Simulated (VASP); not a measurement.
Write the native input for VASP 6.6.1 that does the following.

* Task: electric field gradients
* Functional: r2SCAN
* Potentials or basis: VASP PAW PBE potentials, release 64 (Al)
* Cutoff: 520 eV
* k mesh: 15 × 15 × 15
* Occupations: fermi-dirac, width 0.05 eV
* Spin: no spin polarisation
* Dipole correction: no
* Further INCAR settings: ALGO = Normal; EDIFF = 1e-08; NBANDS = 8

Al:

```xyz
1
Lattice="2.6848 0.0000 0.0000 0.0000 2.6848 0.0000 0.0000 0.0000 2.6848" Properties=species:S:1:pos:R:3 pbc="T T T"
Al    0.0000    0.0000    0.0000
```

This cell differs from its parent crystal: functional r2scan, volume scaled by 0.96.

The input as run:

POSCAR

```
Al
1.0
    2.6847885020      0.0000000000      0.0000000000
    0.0000000000      2.6847885020      0.0000000000
    0.0000000000      0.0000000000      2.6847885020
Al
1
Direct
    0.0000000000      0.0000000000      0.0000000000
```

INCAR.step1

```
  PREC = Accurate
  ENCUT = 520
  ISMEAR = -1
  SIGMA = 0.05
  LREAL = F
  LASPH = T
  NELM = 80
  NBANDS = 8
  GGA = PE
  ALGO = Normal
  EDIFF = 1E-4
  LWAVE = T
  LCHARG = F
```

INCAR.step2

```
  PREC = Accurate
  ENCUT = 520
  EDIFF = 1E-8
  ISMEAR = -1
  SIGMA = 0.05
  LREAL = F
  LASPH = T
  NELM = 80
  ALGO = Normal
  ISIF = 2
  LWAVE = F
  LCHARG = F
  METAGGA = R2SCAN
  LMIXTAU = T
  LEFG = T
  NBANDS = 8
  ISTART = 1
```

KPOINTS

```
regular mesh
0
Gamma
  15 15 15
```

Potentials or basis: VASP PAW PBE potentials, release 64 (Al).

Run with:

```sh
$ cat potpaw_PBE.64/Al/POTCAR > POTCAR
$ cp INCAR.step1 INCAR
$ mpirun -np 1 vasp_std > vasp.out
$ cp INCAR.step2 INCAR
$ mpirun -np 1 vasp_std > vasp.out
```

Results of the run:

The pressure is 1.5 GPa.

Caveat: without QUAD_EFG the Cq values of the log hold for a quadrupole moment of 1 mb, not for the nuclei; the PAW data sets were made with another functional, which shifts forces and pressure a little.

It took 62 s on 1 thread of AMD EPYC 7R43 64-Core Processor (Zen 3) (shared host), peak memory 0.09 GiB.
